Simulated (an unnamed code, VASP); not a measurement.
One calculation of Li3Sc, two programs

File INCAR:

```
PREC = Accurate ; ENCUT = 520
EDIFF = 1E-6 ; ISMEAR = 0
SIGMA = 0.1 ; LREAL = False
LASPH = True ; NELM = 100
ALGO = Normal ; ISIF = 2
LWAVE = False ; LCHARG = True
GGA = PE ; LELF = True
LVHAR = True ; NBANDS = 30
```

KPOINTS

```
Automatic mesh
0
Gamma
  3 3 4
```

POSCAR

```
Li3Sc
1.0
    6.2314559140      0.0000000000      0.0000000000
   -3.1157279570      5.3965991241      0.0000000000
    0.0000000000      0.0000000000      4.9326660000
Li Sc
6 2
Direct
    0.3217400000      0.1608700000      0.7500000000
    0.8391300000      0.1608700000      0.7500000000
    0.8391300000      0.6782600000      0.7500000000
    0.6782600000      0.8391300000      0.2500000000
    0.1608700000      0.8391300000      0.2500000000
    0.1608700000      0.3217400000      0.2500000000
    0.6666666700      0.3333333300      0.2500000000
    0.3333333300      0.6666666700      0.7500000000
```

Input for the unnamed code:

```yaml
crystal:
  lattice:
    - [6.231455914, 0.0, 0.0]
    - [-3.115727957, 5.3965991241, 0.0]
    - [0.0, 0.0, 4.932666]
  atoms:
    - { symbol: Li, position: [0.32174, 0.16087, 0.75] }
    - { symbol: Li, position: [0.83913, 0.16087, 0.75] }
    - { symbol: Li, position: [0.83913, 0.67826, 0.75] }
    - { symbol: Li, position: [0.67826, 0.83913, 0.25] }
    - { symbol: Li, position: [0.16087, 0.83913, 0.25] }
    - { symbol: Li, position: [0.16087, 0.32174, 0.25] }
    - { symbol: Sc, position: [0.66666667, 0.33333333, 0.25] }
    - { symbol: Sc, position: [0.33333333, 0.66666667, 0.75] }
basis:
  ecutwfc: 420
kpoints:
  mp_grid: { grid: [3, 3, 4] }
hamiltonian:
  xc: pbe
scf:
  occupations: { method: gaussian, width: 0.1 }
  lower_state_search: "off"
output:
  forces: true
  stress: true
  eigenvalues: true
```

Alike in both runs: task single point; functional PBE; k mesh 3 × 3 × 4; occupations gaussian, width 0.1 eV; no spin polarisation.

```csv
,VASP,unnamed code
version,VASP 6.6.1,unnamed code
potentials or method,"VASP PAW PBE potentials, release 64 (Li_sv, Sc_sv)","scalar-relativistic, plane waves, PAW"
plane-wave cutoff (eV),520,420
valence electrons in the cell,40,40
```

|  | VASP | unnamed code | unnamed code less VASP |
| --- | --- | --- | --- |
| gap on the k mesh at the Fermi level (eV) | none | none | - |
| rms of the force components (eV/Å) | 0.004 | 0.005 | +0.0008 |

Atom by atom the forces differ by 0.001 eV/Å (rms over components). A gap of «none» marks a metal or a gap that the smearing closes.

The k mesh is coarse, so the values compare programs but aren't converged. Noted on VASP's run: the cutoff is under 1.25 times that of the potentials, so the pressure is a little rough.

Time and hardware:

- unnamed code: 2.7 s of wall time on 1 thread of an Intel Xeon Platinum 8488C (Sapphire Rapids), started by `dft run input.yaml --threads 1 --pin off --max-ram 2560MiB --backend cpu --events-out ev --progress --plain --runs-dir out`.

Each time is that of a single run on a host shared with other jobs, which can slow it. A time includes anything else that the run computed. The unnamed code was a development build. These times show the scale of the cost.
